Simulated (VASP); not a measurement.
Write the native input for VASP 6.6.1 that does the following.

- Task: single point
- Functional: PBE
- Potentials or basis: VASP PAW PBE potentials, release 64 (Rb_sv, P)
- Cutoff: 500 eV
- k mesh: 8 × 8 × 8
- Occupations: gaussian, width 0.1 eV
- Spin: no spin polarisation
- Dipole correction: no
- Further INCAR settings: ALGO = Normal; EDIFF = 1e-06; NBANDS = 28

The structure of RbP6 lies in POSCAR:

```
RbP6
1.0
    0.0000000000      4.0788711127      4.0788711127
    4.0788711127      0.0000000000      4.0788711127
    4.0788711127      4.0788711127      0.0000000000
Rb P
1 6
Direct
    0.0000000000      0.0000000000      0.0000000000
    0.5000000000      0.5000000000      0.0000000000
    0.5000000000      0.0000000000      0.5000000000
    0.0000000000      0.0000000000      0.5000000000
    0.0000000000      0.5000000000      0.0000000000
    0.0000000000      0.5000000000      0.5000000000
    0.5000000000      0.0000000000      0.0000000000
```

These files were run (other wordings do the same):

INCAR

```
SYSTEM = RbP6
PREC     = Accurate       ! precision mode
ENCUT    = 500            ! plane-wave cutoff, eV
EDIFF    = 1E-6           ! SCF threshold, eV
ISMEAR   = 0              ! smearing method
SIGMA    = 0.1            ! smearing width, eV
LREAL    = .FALSE.        ! projectors in reciprocal space
LASPH    = .TRUE.         ! aspherical terms in the spheres
NELM     = 120            ! most SCF steps
ALGO     = Normal         ! electronic algorithm
ISIF     = 2              ! what is computed and relaxed
LWAVE    = .FALSE.        ! write WAVECAR
LCHARG   = .TRUE.         ! write CHGCAR
GGA      = PE             ! functional
LELF     = .TRUE.         ! ELF
LVHAR    = .TRUE.       
NBANDS   = 28             ! bands
GGA_COMPAT= .FALSE.
```

KPOINTS

```
Automatic mesh
0
G
  8 8 8
  0 0 0
```

Potentials or basis: VASP PAW PBE potentials, release 64 (Rb_sv, P).

Command:

```bash
$ cat potpaw_PBE.64/Rb_sv/POTCAR potpaw_PBE.64/P/POTCAR > POTCAR
$ mpirun -np 1 vasp_std > vasp.out
```

Results of the run:

```
Pressure               : 0.1 GPa
Band gap on the k mesh : zero (an odd number of electrons rules out a gap without spin polarisation)
```

Caveat: an odd number of electrons without spin polarisation forces a metal; a magnetic or distorted state may lie lower.

It took 2.9 min on 1 thread of Intel Xeon 8481C, on a shared host, peak memory 0.29 GiB.
